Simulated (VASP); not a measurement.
Input of a VASP 6.6.1 run:

Contents of INCAR:

```
SYSTEM = Nb3CrGa
PREC = Accurate ; ENCUT = 600
EDIFF = 1E-6 ; ISMEAR = 0
SIGMA = 0.1 ; LREAL = .False.
LASPH = .True. ; NELM = 150
ALGO = Fast ; ISIF = 3
LWAVE = .False. ; LCHARG = .False.
ISPIN = 2 ; MAGMOM = 0 0 0 4.28 0
LORBIT = 11 ; LMAXMIX = 4
GGA = PE ; IBRION = 2
NSW = 100 ; EDIFFG = -0.01
KPAR = 2
```

Contents of KPOINTS:

```
regular mesh
0
Gamma
  8 8 8
  0 0 0
```

The input POSCAR:

```
Nb3CrGa
1.0
    4.7442476931      0.0000000000      0.0000000000
    0.0000000000      4.7442476931      0.0000000000
    0.0000000000      0.0000000000      4.7442476931
Nb Cr Ga
3 1 1
Direct
    0.0000000000      0.5000000000      0.5000000000
    0.5000000000      0.0000000000      0.5000000000
    0.5000000000      0.5000000000      0.0000000000
    0.0000000000      0.0000000000      0.0000000000
    0.5000000000      0.5000000000      0.5000000000
```

Potentials or basis: VASP PAW PBE potentials, release 64 (Nb_sv, Cr_pv, Ga_d).

The run is started by

```console
$ cat potpaw_PBE.64/Nb_sv/POTCAR potpaw_PBE.64/Cr_pv/POTCAR potpaw_PBE.64/Ga_d/POTCAR > POTCAR
$ mpirun -np 2 vasp_std > vasp.out
```

(1) Predict the net moment.

(2) What does it give for the relaxed cell?

(3) Predict the space group after relaxing (to 0.1 Å).

(4) Estimate the relaxed volume.

Results:

(1) 3.54 μB per cell.

(2) a = 4.751 Å, b = 4.751 Å, c = 4.751 Å, α = 90.00°, β = 90.00°, γ = 90.00°.

(3) Pm-3m (No. 221).

(4) 21.45 Å³/atom.

The PBE cell relaxation behind this (5 atoms in its input) took 39 min of wall time on 2 MPI ranks of AMD EPYC 7R43 (Zen 3). The host was shared, so the time is rough.
